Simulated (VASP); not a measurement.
# KTaO3 (P1) in VASP: a series of runs

KTaO3 is run at these levels: r2SCAN; tasks: single point.

Everything below comes from runs of VASP 6.6.1. Logs are shortened: lines on timing, memory, paths and dates and some standing lists are left out, and cuts for length are marked.

**1. The cell of the first run**

The typed cell holds 5 atoms: a = 3.988 Å, b = 3.988 Å, c = 3.988 Å, α = 90.00°, β = 90.00°, γ = 90.00°.

**2. Single point, r2SCAN (atom 3 (O) moved by (-0.450, -0.225) A along [1 1 0] and z)**

The input, POSCAR:

```
KTaO3
1.0
    3.9883000000      0.0000000000      0.0000000000
    0.0000000000      3.9883000000      0.0000000000
    0.0000000000      0.0000000000      3.9883000000
K Ta O
1 1 3
Direct
    0.5000000000      0.5000000000      0.5000000000
    0.0000000000      0.0000000000      0.0000000000
    0.4202171222     -0.0797828778     -0.0564150139
    0.0000000000      0.5000000000      0.0000000000
    0.0000000000      0.0000000000      0.5000000000
```

The input, INCAR.step1:

```
SYSTEM = KTaO3
ALGO = Normal
EDIFF = 1E-4
ENCUT = 520
GGA = PE
ISMEAR = 0
LASPH = .True.
LCHARG = .False.
LREAL = .False.
LWAVE = .True.
NBANDS = 27
NELM = 100
PREC = Accurate
SIGMA = 0.05
```

The input, INCAR.step2:

```
SYSTEM = KTaO3
ALGO = Normal
EDIFF = 1E-6
ENCUT = 520
ISIF = 2
ISMEAR = 0
ISTART = 1
LASPH = .True.
LCHARG = .True.
LELF = .True.
LMIXTAU = .True.
LREAL = .False.
LVHAR = .True.
LWAVE = .False.
METAGGA = R2SCAN
NBANDS = 27
NELM = 100
PREC = Accurate
SIGMA = 0.05
```

The input, KPOINTS:

```
k-points
0
Gamma
  6 6 6
  0 0 0
```

Potentials or basis: VASP PAW PBE potentials, release 64 (K_sv, Ta_pv, O).

Command:

```bash
$ cat potpaw_PBE.64/K_sv/POTCAR potpaw_PBE.64/Ta_pv/POTCAR potpaw_PBE.64/O/POTCAR > POTCAR
$ cp INCAR.step1 INCAR
$ mpirun -np 1 vasp_std > vasp.out
$ cp INCAR.step2 INCAR
$ mpirun -np 1 vasp_std > vasp.out
```

OUTCAR:

```text
SYSTEM = KTaO3
   EDIFF = 1E-6
   ENCUT = 520
   ISIF = 2
   ISMEAR = 0
   ISTART = 1
   LASPH = .True.
   LREAL = .False.
   METAGGA = R2SCAN
   NELM = 100
   PREC = Accurate

 ion  position               nearest neighbor table
   1  0.500  0.500  0.500-   3 2.46   3 2.80   5 2.82   4 2.82   4 2.82   5 2.82   4 2.82   5 2.82
                             4 2.82   5 2.82   2 3.45   2 3.45   2 3.45   2 3.45   2 3.45   2 3.45
   2  0.000  0.000  0.000-   3 1.72   4 1.99   5 1.99   5 1.99   4 1.99   3 2.34   1 3.45   1 3.45
                             1 3.45   1 3.45   1 3.45   1 3.45   1 3.45   1 3.45
   3  0.420  0.920  0.944-   2 1.72   2 2.34   1 2.46   1 2.80
   4  0.000  0.500  0.000-   2 1.99   2 1.99   1 2.82   1 2.82   1 2.82   1 2.82
   5  0.000  0.000  0.500-   2 1.99   2 1.99   1 2.82   1 2.82   1 2.82   1 2.82

  LATTYP: Found a simple cubic cell.
 ALAT       =     3.9883000000

  Lattice vectors:

 A1 = (   3.9883000000,   0.0000000000,   0.0000000000)
 A2 = (   0.0000000000,   3.9883000000,   0.0000000000)
 A3 = (   0.0000000000,   0.0000000000,   3.9883000000)

Analysis of symmetry for initial positions (statically):
=====================================================================
 Subroutine PRICEL returns:
 Original cell was already a primitive cell.

 Routine SETGRP: Setting up the symmetry group for a
 simple cubic supercell.

 Subroutine GETGRP returns: Found  1 space group operations
 (whereof  1 operations were pure point group operations)
 out of a pool of 48 trial point group operations.

The static configuration has the point symmetry C_1 .

Analysis of symmetry for dynamics (positions and initial velocities):
=====================================================================
 Subroutine PRICEL returns:
 Original cell was already a primitive cell.

 Routine SETGRP: Setting up the symmetry group for a
 simple cubic supercell.

 Subroutine GETGRP returns: Found  1 space group operations
 (whereof  1 operations were pure point group operations)
 out of a pool of 48 trial point group operations.

The dynamic configuration has the point symmetry C_1 .

 Subroutine INISYM returns: Found  1 space group operations
 (whereof  1 operations are pure point group operations),
 and found     1 'primitive' translations

----------------------------------------------------------------------------------------

                                     Primitive cell

  volume of cell :      63.4400

  direct lattice vectors                    reciprocal lattice vectors
     3.988300000  0.000000000  0.000000000     0.250733395  0.000000000  0.000000000
     0.000000000  3.988300000  0.000000000     0.000000000  0.250733395  0.000000000
     0.000000000  0.000000000  3.988300000     0.000000000  0.000000000  0.250733395

  length of vectors
     3.988300000  3.988300000  3.988300000     0.250733395  0.250733395  0.250733395

  position of ions in fractional coordinates (direct lattice)
     0.500000000  0.500000000  0.500000000
     0.000000000  0.000000000  0.000000000
     0.420217122  0.920217122  0.943584986
     0.000000000  0.500000000  0.000000000
     0.000000000  0.000000000  0.500000000

  ion indices of the primitive-cell ions
   primitive index   ion index
                 1           1
                 2           2
                 3           3
                 4           4
                 5           5

----------------------------------------------------------------------------------------

 KPOINTS: k-points

Automatic generation of k-mesh.
 Grid dimensions read from file:
 generate k-points for:    6    6    6

 Generating k-lattice:

  Cartesian coordinates                     Fractional coordinates (reciprocal lattice)
     0.041788899  0.000000000  0.000000000     0.166666667  0.000000000  0.000000000
     0.000000000  0.041788899  0.000000000     0.000000000  0.166666667  0.000000000
     0.000000000  0.000000000  0.041788899     0.000000000  0.000000000  0.166666667

  Length of vectors
     0.041788899  0.041788899  0.041788899

  Shift w.r.t. Gamma in fractional coordinates (k-lattice)
     0.000000000  0.000000000  0.000000000

 Subroutine IBZKPT returns following result:
 ===========================================

 Found    112 irreducible k-points:

 Following reciprocal coordinates:
            Coordinates               Weight
  0.000000  0.000000  0.000000      1.000000
  0.166667  0.000000  0.000000      2.000000
  0.000000  0.166667  0.000000      2.000000
  0.000000  0.000000  0.166667      2.000000
  0.333333  0.000000  0.000000      2.000000
  0.000000  0.333333  0.000000      2.000000
[... 16 lines left out ...]
  0.000000 -0.333333  0.166667      2.000000
 -0.166667  0.000000  0.333333      2.000000
 [... further k-points ...]
   k-points           NKPTS =    112   k-points in BZ     NKDIM =    112   number of bands    NBANDS=     27
   number of dos      NEDOS =    301   number of ions     NIONS =      5
   total plane-waves  NPLWV =  27000
   dimension x,y,z NGX =    30 NGY =   30 NGZ =   30
   dimension x,y,z NGXF=    60 NGYF=   60 NGZF=   60
   ions per type =               1   1   3
   NGX,Y,Z   is equivalent  to a cutoff of  12.51, 12.51, 12.51 a.u.
   NGXF,Y,Z  is equivalent  to a cutoff of  25.01, 25.01, 25.01 a.u.
 SYSTEM =  KTaO3
   PREC   = accura    normal or accurate (medium, high low for compatibility)
   ISTART =      1    job   : 0-new  1-cont  2-samecut
   ICHARG =      0    charge: 1-file 2-atom 10-const
   ISPIN  =      1    spin polarized calculation?
   LNONCOLLINEAR =      F non collinear calculations
   LSORBIT =      F    spin-orbit coupling
   LASPH  =      T    aspherical Exc in radial PAW
   ENCUT  =  520.0 eV  38.22 Ry    6.18 a.u.   7.42  7.42  7.42*2*pi/ulx,y,z
   NELM   =    100;   NELMIN=  2; NELMDL=  0     # of ELM steps
   EDIFF  = 0.1E-05   stopping-criterion for ELM
   LREAL  =      F    real-space projection
   EDIFFG = 0.1E-04   stopping-criterion for IOM
   NSW    =      0    number of steps for IOM
   IBRION =     -1    ionic relax: 0-MD 1-quasi-New 2-CG
   NFREE  =      0    steps in history (QN), initial steepest desc. (CG)
   ISIF   =      2    stress and relaxation
   ISYM   =      2    0-nonsym 1-usesym 2-fastsym
   POTIM  = 0.5000    time-step for ionic-motion
   TEBEG  =    0.0;   TEEND  =   0.0 temperature during run
   PSTRESS=    0.0 pullay stress
   NELECT =      38.0000    total number of electrons
   NUPDOWN=      -1.0000    fix difference up-down
   EMIN   =  10.00;   EMAX   =-10.00  energy-range for DOS
   EFERMI =   0.00;   METHOD = LEGACY
   ISMEAR =     0;   SIGMA  =   0.05  broadening in eV -4-tet -1-fermi 0-gaus
   EFERMI_NEDOS =   21; number of points for ismear=-14 and -15
   IALGO  =     38    algorithm
   IMIX   =      4    mixing-type and parameters
     AMIX     =   0.40;   BMIX     =  1.00
     AMIX_MAG =   1.60;   BMIX_MAG =  1.00
  volume/ion in A,a.u.               =      12.69        85.62
  Fermi-wavevector in a.u.,A,eV,Ry     =   1.380008  2.607837 25.911228  1.904422
  Thomas-Fermi vector in A             =   2.504925
   LORBIT       =      0    0 simple, 1 ext, 2 COOP (PROOUT), +10 PAW based schemes
   METAGGA = R2SCAN    functional components
   LHFCALC =     F    Hartree Fock is set to
   AEXX    =    0.0000 exact exchange contribution
   IVDW    =     0    specifies the selected vdW correction
   LEPSILON=     F    determine dielectric tensor
   LRPA    =     F    only Hartree local field effects (RPA)
 non-spin polarized calculation
 Gauss-broadening in eV      SIGMA  =   0.05
  energy-cutoff  :      520.00
  volume of cell :       63.44
 maximum number of plane-waves:      1743
 NGX is ok and might be reduce to    30

 number of electron      37.9999983 magnetization

 Free energy of the ion-electron system (eV)
  ---------------------------------------------------
  ext. energy  EPLUGINS =         0.00000000
  ---------------------------------------------------
  free energy    TOTEN  =       -85.95016745 eV

  energy without entropy =      -85.95016745  energy(sigma->0) =      -85.95016745

 E-fermi :   1.8763     XC(G=0): -11.5101

 val. band max:        1.6428891250   @ k =   0.5000   0.5000   0.5000
 cond. band min:       4.3382028033   @ k =   0.0000   0.0000   0.0000
 fundamental gap:      2.6953136784
 Fermi energy:         1.8762723614

 k-point     1 :       0.0000    0.0000    0.0000
  band No.  band energies     occupation
      1     -33.9333      2.00000
      2     -33.4418      2.00000
      3     -33.4372      2.00000
      4     -27.0588      2.00000
      5     -17.0950      2.00000
      6     -16.3526      2.00000
[... 19 lines left out ...]
     26      10.1400      0.00000
     27      10.3942      0.00000

 k-point     2 :       0.1667    0.0000    0.0000
  band No.  band energies     occupation
      1     -33.9547      2.00000
      2     -33.4413      2.00000
      3     -33.4365      2.00000
      4     -27.0519      2.00000
      5     -16.9906      2.00000
      6     -16.3062      2.00000
[... 19 lines left out ...]
     26      10.5226      0.00000
     27      10.9804      0.00000

 k-point     3 :       0.0000    0.1667    0.0000
  band No.  band energies     occupation
      1     -33.9330      2.00000
      2     -33.4637      2.00000
      3     -33.4401      2.00000
      4     -27.0518      2.00000
      5     -17.0429      2.00000
      6     -16.3428      2.00000
[... 594 lines left out ...]
      1     -33.9321      2.00000
      2     -33.5132      2.00000
      3     -33.4644      2.00000
      4     -27.0333      2.00000
      5     -16.9247      2.00000
      6     -16.1555      2.00000
[... 19 lines left out ...]
     26      11.4903      0.00000
     27      12.4548      0.00000

 k-point    24 :      -0.1667    0.0000    0.3333
  band No.  band energies     occupation
      1     -33.9528      2.00000
      2     -33.5180      2.00000
      3     -33.4346      2.00000
      4     -27.0328      2.00000
      5     -16.8900      2.00000
      6     -16.2136      2.00000
[... 19 lines left out ...]
     26      11.5196      0.00000
     27      12.4065      0.00000

 [... further k-points ...]

------------------------ aborting loop because EDIFF is reached ----------------------------------------

  FORCE on cell =-STRESS in cart. coord.  units (eV):
  Direction    XX          YY          ZZ          XY          YZ          ZX
  --------------------------------------------------------------------------------------
  -------------------------------------------------------------------------------------
  Total        9.6834071      2.6387736      2.5521045     -0.1043690      0.1107994     -0.1631199
  in kB      244.5543066     66.6421903     64.4533630     -2.6358381      2.7982364     -4.1195896
  external PRESSURE =     125.2166200 kB  Pullay stress =       0.0000000 kB

 VOLUME and BASIS-vectors are now :
 -----------------------------------------------------------------------------
  energy-cutoff  :      520.00
  volume of cell :       63.44
      direct lattice vectors                 reciprocal lattice vectors
     3.988300000  0.000000000  0.000000000     0.250733395  0.000000000  0.000000000
     0.000000000  3.988300000  0.000000000     0.000000000  0.250733395  0.000000000
     0.000000000  0.000000000  3.988300000     0.000000000  0.000000000  0.250733395

 POSITION                                       TOTAL-FORCE (eV/Angst)
 -----------------------------------------------------------------------------------
      1.99415      1.99415      1.99415        -0.134517     -0.332543     -0.315173
      0.00000      0.00000      0.00000        -3.450643      0.636148      0.438085
      1.67595      3.67010      3.76330         6.731597      1.255163      0.918648
      0.00000      1.99415      0.00000        -1.643658     -1.821991      0.211663
      0.00000      0.00000      1.99415        -1.502779      0.263223     -1.253223
 -----------------------------------------------------------------------------------
    total drift:                                0.002726     -0.001479     -0.001571

  FREE ENERGIE OF THE ION-ELECTRON SYSTEM (eV)
  ---------------------------------------------------
  free  energy   TOTEN  =       -85.9501674500 eV

  energy  without entropy=      -85.9501674500  energy(sigma->0) =      -85.95016745
```

It took 18 min on 1 thread of Intel Xeon 8259CL, shared host; peak memory 0.31 GiB.

What came out:

| Property | Result |
| --- | --- |
| Free energy | -85.9502 eV |
| Pressure | 12.5 GPa |
| Largest force | 6.909 eV/Å |
| Band gap on the k mesh | 2.70 eV (least direct gap 3.43 eV) |

Forces in eV/Å, atoms in the order of the input:
```
K   -0.135 -0.333 -0.315
Ta  -3.451  0.636  0.438
O    6.732  1.255  0.919
O   -1.644 -1.822  0.212
O   -1.503  0.263 -1.253
```

Caveat: the cell differs from its parent crystal (atom 3 (O) moved by (-0.450, -0.225) A along [1 1 0] and z); the stress differs along the axes, from 6 to 24 GPa; the PAW data sets were made with another functional, which shifts forces and pressure a little; spin-orbit coupling is left out, which moves the levels of the heavy elements. A k mesh can miss the band edges.

**3. Single point, r2SCAN (atom 3 (O) moved by (-0.225, -0.225) A along [1 1 0] and z)**

POSCAR, as its differences from that of step 2:

```diff
@@ -10,3 +10,3 @@
     0.0000000000      0.0000000000      0.0000000000
-    0.4202171222     -0.0797828778     -0.0564150139
+    0.4601085611     -0.0398914389     -0.0564150139
     0.0000000000      0.5000000000      0.0000000000
```

The input, INCAR.step1:

```
SYSTEM = KTaO3
PREC = Accurate ; ENCUT = 520
ISMEAR = 0 ; SIGMA = 0.05
LREAL = .FALSE. ; LASPH = .TRUE.
NELM = 100 ; NBANDS = 27
GGA = PE ; ALGO = Normal
EDIFF = 1E-4 ; LWAVE = .TRUE.
LCHARG = .FALSE.
```

The input, INCAR.step2:

```
SYSTEM = KTaO3
PREC = Accurate ; ENCUT = 520
EDIFF = 1E-6 ; ISMEAR = 0
SIGMA = 0.05 ; LREAL = .FALSE.
LASPH = .TRUE. ; NELM = 100
ALGO = Normal ; ISIF = 2
LWAVE = .FALSE. ; LCHARG = .FALSE.
METAGGA = R2SCAN ; LMIXTAU = .TRUE.
NBANDS = 27 ; ISTART = 1
```

The input, KPOINTS:

```
regular mesh
0
G
  6 6 6
  0 0 0
```

Potentials or basis: VASP PAW PBE potentials, release 64 (K_sv, Ta_pv, O).

Command:

```bash
$ cat potpaw_PBE.64/K_sv/POTCAR potpaw_PBE.64/Ta_pv/POTCAR potpaw_PBE.64/O/POTCAR > POTCAR
$ cp INCAR.step1 INCAR
$ mpirun -np 1 vasp_std > vasp.out
$ cp INCAR.step2 INCAR
$ mpirun -np 1 vasp_std > vasp.out
```

Wall time 17 min (1 thread of Intel Xeon 8259CL, shared host); peak memory 0.31 GiB.

Results (log left out):

```
Free energy            : -86.7995 eV
Pressure               : 3.7 GPa
Largest force          : 2.652 eV/Å
Band gap on the k mesh : 2.64 eV (least direct gap 3.35 eV)
```

Forces in eV/Å, atoms in the order of the input:
```
K   -0.100 -0.164 -0.191
Ta  -0.416  0.039  0.057
O    2.209  0.856  1.192
O   -0.831 -0.862  0.174
O   -0.862  0.131 -1.233
```

Stress tensor (GPa, compression positive):
```
5.70 0.38 0.60
0.38 2.71 0.07
0.60 0.07 2.60
```

Levels at points of the mesh, in eV from the valence-band top:
| k point | band 16 | band 17 | band 18 | band 19 | band 20 | band 21 | band 22 | band 23 |
| --- | --- | --- | --- | --- | --- | --- | --- | --- |
| (0.00, 0.00, 0.00) | -1.10 | -1.03 | -0.75 | -0.70 | 2.64 | 2.82 | 3.54 | 7.02 |
| (0.50, 0.00, 0.00) | -2.15 | -1.43 | -0.89 | -0.88 | 2.75 | 4.94 | 5.29 | 7.12 |
| (0.00, 0.50, 0.00) | -2.01 | -1.51 | -1.06 | -1.03 | 3.37 | 5.45 | 5.58 | 7.29 |
| (0.00, 0.00, 0.50) | -1.97 | -1.58 | -1.07 | -0.91 | 3.15 | 5.46 | 5.69 | 7.26 |
| (0.50, 0.50, 0.00) | -1.71 | -1.47 | -1.45 | -0.12 | 5.15 | 5.49 | 6.63 | 8.07 |
| (0.00, 0.50, 0.50) | -1.82 | -1.39 | -1.16 | -0.04 | 5.53 | 5.83 | 6.81 | 7.97 |
| (0.50, 0.00, 0.50) | -1.73 | -1.49 | -1.47 | -0.07 | 5.22 | 5.51 | 6.52 | 8.08 |
| (0.50, 0.50, 0.50) | -3.87 | -0.15 | -0.01 | 0.00 | 6.47 | 6.79 | 6.94 | 9.31 |

Caveat: the cell differs from its parent crystal (atom 3 (O) moved by (-0.225, -0.225) A along [1 1 0] and z); the cell stands under pressure; the PAW data sets were made with another functional, which shifts forces and pressure a little; spin-orbit coupling is left out, which moves the levels of the heavy elements. A k mesh can miss the band edges.
